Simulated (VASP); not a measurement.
# BAs (P6mm) in VASP: a series of runs

The runs below take BAs through single point, relaxation of cell and atoms, with PBE.

Program: VASP 6.6.1. These are calculated values, not measurements. Logs are shortened: lines on timing, memory, paths and dates and some standing lists are left out, and cuts for length are marked.

## (1) The cell of the first run

It takes space group P6mm (No. 183, hexagonal). The conventional cell has a = 4.376 Å, b = 4.376 Å, c = 4.133 Å, α = 90.00°, β = 90.00°, γ = 120.00°. Within 2.0 Å of B (site symmetry 3m) lie 1 As at 1.52 Å. As (site symmetry 3m) has 1 B at 1.52 Å within 2.0 Å.

The cell was generated, and may not be a known phase.

## (2) Single point, PBE

The input, INCAR:

```
SYSTEM = BAs
PREC = Accurate
ENCUT = 520
EDIFF = 1E-6
ISMEAR = 0
SIGMA = 0.1
LREAL = .False.
LASPH = .True.
NELM = 100
ALGO = Normal
ISIF = 2
LWAVE = .False.
LCHARG = .False.
GGA = PE
NBANDS = 16
```

The input, KPOINTS:

```
regular mesh
0
Gamma
  6 6 4
  0 0 0
```

The input, POSCAR:

```
BAs
1.0
    4.3762813800      0.0000000000      0.0000000000
   -2.1881406900      3.7899708500      0.0000000000
    0.0000000000      0.0000000000      4.1330895500
B As
2 2
Direct
    0.3333333300      0.6666666700      0.7111129600
    0.6666666700      0.3333333300      0.7111129600
    0.3333333300      0.6666666700      0.3444870600
    0.6666666700      0.3333333300      0.3444870600
```

Potentials or basis: VASP PAW PBE potentials, release 64 (B, As).

Launch:

```bash
$ cat potpaw_PBE.64/B/POTCAR potpaw_PBE.64/As/POTCAR > POTCAR
$ mpirun -np 1 vasp_std > vasp.out
```

OUTCAR:

```text
SYSTEM = BAs
   PREC = Accurate
   ENCUT = 520
   EDIFF = 1E-6
   ISMEAR = 0
   LREAL = .False.
   LASPH = .True.
   NELM = 100
   ISIF = 2
   GGA = PE

 ion  position               nearest neighbor table
   1  0.333  0.667  0.711-   3 1.52
   2  0.667  0.333  0.711-   4 1.52
   3  0.333  0.667  0.344-   1 1.52   4 2.53   4 2.53   4 2.53
   4  0.667  0.333  0.344-   2 1.52   3 2.53   3 2.53   3 2.53

  LATTYP: Found a hexagonal cell.
 ALAT       =     4.3762813800
 C/A-ratio  =     0.9444295718

  Lattice vectors:

 A1 = (   4.3762813800,   0.0000000000,   0.0000000000)
 A2 = (  -2.1881406900,   3.7899708500,   0.0000000000)
 A3 = (   0.0000000000,   0.0000000000,   4.1330895500)

Analysis of symmetry for initial positions (statically):
=====================================================================
 Subroutine PRICEL returns:
 Original cell was already a primitive cell.

 Routine SETGRP: Setting up the symmetry group for a
 hexagonal supercell.

 Subroutine GETGRP returns: Found 12 space group operations
 (whereof 12 operations were pure point group operations)
 out of a pool of 24 trial point group operations.

The static configuration has the point symmetry C_6v.

Analysis of symmetry for dynamics (positions and initial velocities):
=====================================================================
 Subroutine PRICEL returns:
 Original cell was already a primitive cell.

 Routine SETGRP: Setting up the symmetry group for a
 hexagonal supercell.

 Subroutine GETGRP returns: Found 12 space group operations
 (whereof 12 operations were pure point group operations)
 out of a pool of 24 trial point group operations.

The dynamic configuration has the point symmetry C_6v.

 Subroutine INISYM returns: Found 12 space group operations
 (whereof 12 operations are pure point group operations),
 and found     1 'primitive' translations

----------------------------------------------------------------------------------------

                                     Primitive cell

  volume of cell :      68.5513

  direct lattice vectors                    reciprocal lattice vectors
     4.376281380  0.000000000  0.000000000     0.228504503  0.131927136  0.000000000
    -2.188140690  3.789970850  0.000000000     0.000000000  0.263854272  0.000000000
     0.000000000  0.000000000  4.133089550     0.000000000  0.000000000  0.241949754

  length of vectors
     4.376281380  4.376281381  4.133089550     0.263854272  0.263854272  0.241949754

  position of ions in fractional coordinates (direct lattice)
     0.333333330  0.666666670  0.711112960
     0.666666670  0.333333330  0.711112960
     0.333333330  0.666666670  0.344487060
     0.666666670  0.333333330  0.344487060

  ion indices of the primitive-cell ions
   primitive index   ion index
                 1           1
                 2           2
                 3           3
                 4           4

----------------------------------------------------------------------------------------

 KPOINTS: regular mesh

Automatic generation of k-mesh.
 Grid dimensions read from file:
 generate k-points for:    6    6    4

 Generating k-lattice:

  Cartesian coordinates                     Fractional coordinates (reciprocal lattice)
     0.038084084  0.021987856  0.000000000     0.166666667  0.000000000  0.000000000
     0.000000000  0.043975712  0.000000000     0.000000000  0.166666667  0.000000000
     0.000000000  0.000000000  0.060487439     0.000000000  0.000000000  0.250000000

  Length of vectors
     0.043975712  0.043975712  0.060487439

  Shift w.r.t. Gamma in fractional coordinates (k-lattice)
     0.000000000  0.000000000  0.000000000

 Subroutine IBZKPT returns following result:
 ===========================================

 Found     21 irreducible k-points:

 Following reciprocal coordinates:
            Coordinates               Weight
  0.000000  0.000000  0.000000      1.000000
  0.166667 -0.000000  0.000000      6.000000
  0.333333 -0.000000  0.000000      6.000000
  0.500000 -0.000000  0.000000      3.000000
  0.166667  0.166667  0.000000      6.000000
  0.333333  0.166667  0.000000     12.000000
[... 13 lines left out ...]
  0.333333  0.166667  0.500000     12.000000
  0.333333  0.333333  0.500000      2.000000
   k-points           NKPTS =     21   k-points in BZ     NKDIM =     21   number of bands    NBANDS=     16
   number of dos      NEDOS =    301   number of ions     NIONS =      4
   total plane-waves  NPLWV =  41472
   dimension x,y,z NGX =    36 NGY =   36 NGZ =   32
   dimension x,y,z NGXF=    72 NGYF=   72 NGZF=   64
   ions per type =               2   2
   NGX,Y,Z   is equivalent  to a cutoff of  13.68, 13.68, 12.87 a.u.
   NGXF,Y,Z  is equivalent  to a cutoff of  27.35, 27.35, 25.74 a.u.
 SYSTEM =  BAs
   PREC   = accura    normal or accurate (medium, high low for compatibility)
   ISTART =      0    job   : 0-new  1-cont  2-samecut
   ICHARG =      2    charge: 1-file 2-atom 10-const
   ISPIN  =      1    spin polarized calculation?
   LNONCOLLINEAR =      F non collinear calculations
   LSORBIT =      F    spin-orbit coupling
   LASPH  =      T    aspherical Exc in radial PAW
   ENCUT  =  520.0 eV  38.22 Ry    6.18 a.u.   8.14  8.14  7.68*2*pi/ulx,y,z
   NELM   =    100;   NELMIN=  2; NELMDL= -5     # of ELM steps
   EDIFF  = 0.1E-05   stopping-criterion for ELM
   LREAL  =      F    real-space projection
   EDIFFG = 0.1E-04   stopping-criterion for IOM
   NSW    =      0    number of steps for IOM
   IBRION =     -1    ionic relax: 0-MD 1-quasi-New 2-CG
   NFREE  =      0    steps in history (QN), initial steepest desc. (CG)
   ISIF   =      2    stress and relaxation
   ISYM   =      2    0-nonsym 1-usesym 2-fastsym
   POTIM  = 0.5000    time-step for ionic-motion
   TEBEG  =    0.0;   TEEND  =   0.0 temperature during run
   PSTRESS=    0.0 pullay stress
   NELECT =      16.0000    total number of electrons
   NUPDOWN=      -1.0000    fix difference up-down
   EMIN   =  10.00;   EMAX   =-10.00  energy-range for DOS
   EFERMI =   0.00;   METHOD = LEGACY
   ISMEAR =     0;   SIGMA  =   0.10  broadening in eV -4-tet -1-fermi 0-gaus
   EFERMI_NEDOS =   21; number of points for ismear=-14 and -15
   IALGO  =     38    algorithm
   IMIX   =      4    mixing-type and parameters
     AMIX     =   0.40;   BMIX     =  1.00
     AMIX_MAG =   1.60;   BMIX_MAG =  1.00
  volume/ion in A,a.u.               =      17.14       115.65
  Fermi-wavevector in a.u.,A,eV,Ry     =   1.007959  1.904766 13.823264  1.015981
  Thomas-Fermi vector in A             =   2.140796
   LORBIT       =      0    0 simple, 1 ext, 2 COOP (PROOUT), +10 PAW based schemes
   GGA     = PE    functional components
   LHFCALC =     F    Hartree Fock is set to
   AEXX    =    0.0000 exact exchange contribution
   IVDW    =     0    specifies the selected vdW correction
   LEPSILON=     F    determine dielectric tensor
   LRPA    =     F    only Hartree local field effects (RPA)
 non-spin polarized calculation
 Gauss-broadening in eV      SIGMA  =   0.10
  energy-cutoff  :      520.00
  volume of cell :       68.55
 maximum number of plane-waves:      1864
 NGX is ok and might be reduce to    36

 number of electron      15.9999999 magnetization

 Free energy of the ion-electron system (eV)
  ---------------------------------------------------
  ext. energy  EPLUGINS =         0.00000000
  ---------------------------------------------------
  free energy    TOTEN  =        -8.69823612 eV

  energy without entropy =       -8.68457096  energy(sigma->0) =       -8.69140354

 E-fermi :   3.6856     XC(G=0):  -9.3851

 val. band max:        3.6350654058   @ k =   0.1667   0.1667   0.2500
 cond. band min:       3.6857394210   @ k =   0.1667  -0.0000   0.5000
 fundamental gap:      0.0506740152
 Fermi energy:         3.6855786516

 k-point     1 :       0.0000    0.0000    0.0000
  band No.  band energies     occupation
      1     -12.0697      2.00000
      2      -6.4350      2.00000
      3      -2.4987      2.00000
      4      -1.7659      2.00000
      5      -1.7659      2.00000
      6      -0.2349      2.00000
[... 8 lines left out ...]
     15      10.2704      0.00000
     16      12.8188      0.00000

 k-point     2 :       0.1667   -0.0000    0.0000
  band No.  band energies     occupation
      1     -11.8639      2.00000
      2      -7.1395      2.00000
      3      -2.3258      2.00000
      4      -2.0302      2.00000
      5      -1.2971      2.00000
      6      -0.0541      2.00000
[... 8 lines left out ...]
     15      10.7665      0.00000
     16      12.3691      0.00000

 k-point     3 :       0.3333   -0.0000    0.0000
  band No.  band energies     occupation
      1     -11.2934      2.00000
      2      -8.4436      2.00000
      3      -2.4491      2.00000
      4      -1.8580      2.00000
      5      -0.9376      2.00000
      6       0.4573      2.00000
[... 8 lines left out ...]
     15      11.6539      0.00000
     16      11.9564      0.00000

 k-point     4 :       0.5000   -0.0000    0.0000
  band No.  band energies     occupation
      1     -10.7766      2.00000
      2      -9.2553      2.00000
      3      -2.6238      2.00000
      4      -1.4050      2.00000
      5      -1.0853      2.00000
      6       0.5438      2.00000
[... 8 lines left out ...]
     15      12.0056      0.00000
     16      12.2653      0.00000
[... 267 lines left out ...]
 k-point    19 :       0.1667    0.1667    0.5000
  band No.  band energies     occupation
      1     -11.1887      2.00000
      2      -7.8815      2.00000
      3      -4.5494      2.00000
      4      -2.0006      2.00000
      5      -1.2013      2.00000
      6       0.1070      2.00000
[... 8 lines left out ...]
     15      11.8322      0.00000
     16      12.3393      0.00000

 k-point    20 :       0.3333    0.1667    0.5000
  band No.  band energies     occupation
      1     -10.5255      2.00000
      2      -8.9652      2.00000
      3      -3.8682      2.00000
      4      -2.4611      2.00000
      5      -2.3170      2.00000
      6       0.7738      2.00000
[... 8 lines left out ...]
     15      11.7710      0.00000
     16      12.3402      0.00000

 k-point    21 :       0.3333    0.3333    0.5000
  band No.  band energies     occupation
      1      -9.7984      2.00000
      2      -9.7984      2.00000
      3      -3.1378      2.00000
      4      -3.1378      2.00000
      5      -2.8000      2.00000
      6       2.1127      2.00000
[... 8 lines left out ...]
     15      11.7866      0.00000
     16      13.0999      0.00000

------------------------ aborting loop because EDIFF is reached ----------------------------------------

  FORCE on cell =-STRESS in cart. coord.  units (eV):
  Direction    XX          YY          ZZ          XY          YZ          ZX
  --------------------------------------------------------------------------------------
  -------------------------------------------------------------------------------------
  Total        2.7720884      2.7720884     58.5472786     -0.0000000     -0.0000000      0.0000000
  in kB       64.7890683     64.7890683   1368.3631572     -0.0000000     -0.0000000      0.0000000
  external PRESSURE =     499.3137646 kB  Pullay stress =       0.0000000 kB

 VOLUME and BASIS-vectors are now :
 -----------------------------------------------------------------------------
  energy-cutoff  :      520.00
  volume of cell :       68.55
      direct lattice vectors                 reciprocal lattice vectors
     4.376281380  0.000000000  0.000000000     0.228504503  0.131927136  0.000000000
    -2.188140690  3.789970850  0.000000000     0.000000000  0.263854272  0.000000000
     0.000000000  0.000000000  4.133089550     0.000000000  0.000000000  0.241949754

 POSITION                                       TOTAL-FORCE (eV/Angst)
 -----------------------------------------------------------------------------------
     -0.00000      2.52665      2.93909         0.000000      0.000000     20.498457
      2.18814      1.26332      2.93909        -0.000000      0.000000     20.498457
     -0.00000      2.52665      1.42380        -0.000000      0.000000    -20.498457
      2.18814      1.26332      1.42380         0.000000      0.000000    -20.498457
 -----------------------------------------------------------------------------------
    total drift:                                0.000000      0.000000      0.000048

  FREE ENERGIE OF THE ION-ELECTRON SYSTEM (eV)
  ---------------------------------------------------
  free  energy   TOTEN  =        -8.6982361216 eV

  energy  without entropy=       -8.6845709637  energy(sigma->0) =       -8.69140354
```

It took 18 s on 1 thread of Intel Xeon 6975P-C (Granite Rapids), shared host; peak memory 0.19 GiB.

What came out:

```
Free energy            : -8.6982 eV
Pressure               : 49.9 GPa
Largest force          : 20.498 eV/Å
Band gap on the k mesh : zero (bands 8 and 9 overlap by 1.45 eV)
```

Forces in eV/Å, atoms in the order of the input:
```
B     0.000   0.000  20.498
B     0.000   0.000  20.498
As    0.000   0.000 -20.498
As    0.000   0.000 -20.498
```

Stress tensor (GPa, compression positive):
```
  6.48   0.00   0.00
  0.00   6.48   0.00
  0.00   0.00 136.84
```

Levels at points of the mesh, in eV from the Fermi level:
```tsv
k point	band 5	band 6	band 7	band 8	band 9	band 10	band 11	band 12
(0.00, 0.00, 0.00)	-5.45	-3.92	-1.61	-0.82	-0.82	2.14	2.49	2.49
(0.50, 0.00, 0.00)	-4.77	-3.14	-2.72	-1.31	1.00	1.75	2.06	4.26
(0.00, 0.00, 0.50)	-4.92	-2.99	-0.18	-0.18	0.29	0.29	0.77	4.21
(0.50, 0.00, 0.50)	-5.76	-3.76	-0.61	0.23	1.11	2.55	3.21	3.40
```

Caveat: the k points lie up to 0.38 Å⁻¹ apart, too coarse for converged energies and pressures of a metal; forces of over 1 eV/Å act on the atoms, so gaps and moduli don't describe the material at rest.

## (3) Relaxation of cell and atoms, PBE

The input, INCAR:

```
  PREC = Accurate
  ENCUT = 600
  EDIFF = 1E-6
  ISMEAR = 0
  SIGMA = 0.1
  LREAL = F
  LASPH = T
  NELM = 80
  ALGO = Normal
  ISIF = 3
  LWAVE = F
  LCHARG = F
  GGA = PE
  IBRION = 2
  NSW = 90
  EDIFFG = -0.04
```

The input, KPOINTS:

```
Automatic mesh
0
Gamma
  6 6 4
```

POSCAR is that of step 2.

Potentials or basis: VASP PAW PBE potentials, release 64 (B, As).

Launch:

```bash
$ cat potpaw_PBE.64/B/POTCAR potpaw_PBE.64/As/POTCAR > POTCAR
$ mpirun -np 1 vasp_std > vasp.out
```

It took 1.9 min on 1 thread of Intel Xeon 6975P-C (Granite Rapids), shared host; peak memory 0.23 GiB.

Results (log left out):

```
Free energy                           : -17.2127 eV
Relaxed volume                        : 16.87 Å³/atom
Relaxed cell                          : a = 4.158 Å, b = 4.158 Å, c = 4.507 Å, α = 90.00°, β = 90.00°, γ = 120.00°
Space group after relaxing (to 0.1 Å) : P6/mmm (No. 191)
Pressure after relaxing               : 0.0 GPa
Largest force after relaxing          : 0.010 eV/Å
Band gap on the k mesh                : zero (bands 8 and 9 overlap by 1.96 eV)
```

Forces in eV/Å, atoms in the order of the input:
```
B    0.000  0.000  0.010
B    0.000  0.000  0.010
As   0.000  0.000 -0.010
As   0.000  0.000 -0.010
```

Final structure:
```
B As
1.0
     4.15762    0.00000    0.00000
    -2.07881    3.60061    0.00000
     0.00000    0.00000    4.50659
B As
2 2
Direct
  0.33333 0.66667 0.77763
  0.66667 0.33333 0.77763
  0.33333 0.66667 0.27797
  0.66667 0.33333 0.27797
```

Levels at points of the mesh, in eV from the Fermi level:
```tsv
k point	band 5	band 6	band 7	band 8	band 9	band 10	band 11	band 12
(0.00, 0.00, 0.00)	-4.55	-4.55	-1.29	0.47	0.47	1.11	1.11	2.10
(0.50, 0.00, 0.00)	-4.61	-3.56	-3.24	-2.82	0.21	3.82	3.98	4.88
(0.00, 0.00, 0.50)	-4.03	-2.88	-0.55	-0.55	1.21	1.22	1.22	1.90
(0.50, 0.00, 0.50)	-5.17	-2.29	-1.55	0.40	1.97	3.02	3.87	5.36
```

Caveat: the k points lie up to 0.35 Å⁻¹ apart in the final cell, too coarse for converged energies and pressures of a metal.

The gap in the log of VASP goes by the Fermi energy; the results here count the filled bands.